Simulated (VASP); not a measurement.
Here is a VASP 6.6.1 calculation.

INCAR

```
  ALGO = Normal
  EDIFF = 1E-6
  ENCUT = 500
  GGA = PE
  GGA_COMPAT = False
  ISIF = 2
  ISMEAR = 0
  LASPH = True
  LCHARG = False
  LREAL = False
  LWAVE = False
  NBANDS = 47
  NELM = 120
  PREC = Accurate
  SIGMA = 0.15
```

KPOINTS

```
k-points
0
Gamma
  2 2 2
```

The input POSCAR:

```
GaAsSe3
1.0
    3.4673111607      2.0018530320      7.6942926608
   -3.4673111607      2.0018530320      7.6942926608
    0.0000000000     -4.0037060640      7.6942926608
Ga As Se
2 2 6
Direct
    0.0000000000      0.0000000000      0.0000000000
    0.5000000000      0.5000000000      0.5000000000
    0.2500000000      0.2500000000      0.2500000000
    0.7500000000      0.7500000000      0.7500000000
    0.9245184921      0.2500000000      0.5754815079
    0.5754815079      0.9245184921      0.2500000000
    0.2500000000      0.5754815079      0.9245184921
    0.0754815079      0.7500000000      0.4245184921
    0.4245184921      0.0754815079      0.7500000000
    0.7500000000      0.4245184921      0.0754815079
```

Potentials or basis: VASP PAW PBE potentials, release 64 (Ga_d, As, Se).

The run is started by

```bash
$ cat potpaw_PBE.64/Ga_d/POTCAR potpaw_PBE.64/As/POTCAR potpaw_PBE.64/Se/POTCAR > POTCAR
$ mpirun -np 1 vasp_std > vasp.out
```

Q: Predict the largest force.

A: 0.109 eV/Å.

Q: What does it give for the pressure?

A: 0.3 GPa.

Q: What does it give for the band gap on the k mesh?

A: 0.36 eV (least direct gap 0.50 eV).

Forces in eV/Å, atoms in the order of the input:
```
Ga   0.000  0.000  0.000
Ga   0.000  0.000  0.000
As   0.000  0.000  0.000
As   0.000  0.000  0.000
Se  -0.055 -0.095  0.000
Se   0.109  0.000  0.000
Se  -0.055  0.095  0.000
Se   0.055  0.095  0.000
Se  -0.109  0.000  0.000
Se   0.055 -0.095  0.000
```

Caveat: the k points lie up to 0.54 Å⁻¹ apart. A k mesh can miss the band edges.

Timing: the PBE single point behind this (10 atoms in its input) took 65 s on one MPI rank of Intel Xeon 6975P-C (Granite Rapids). The host was shared with other jobs.
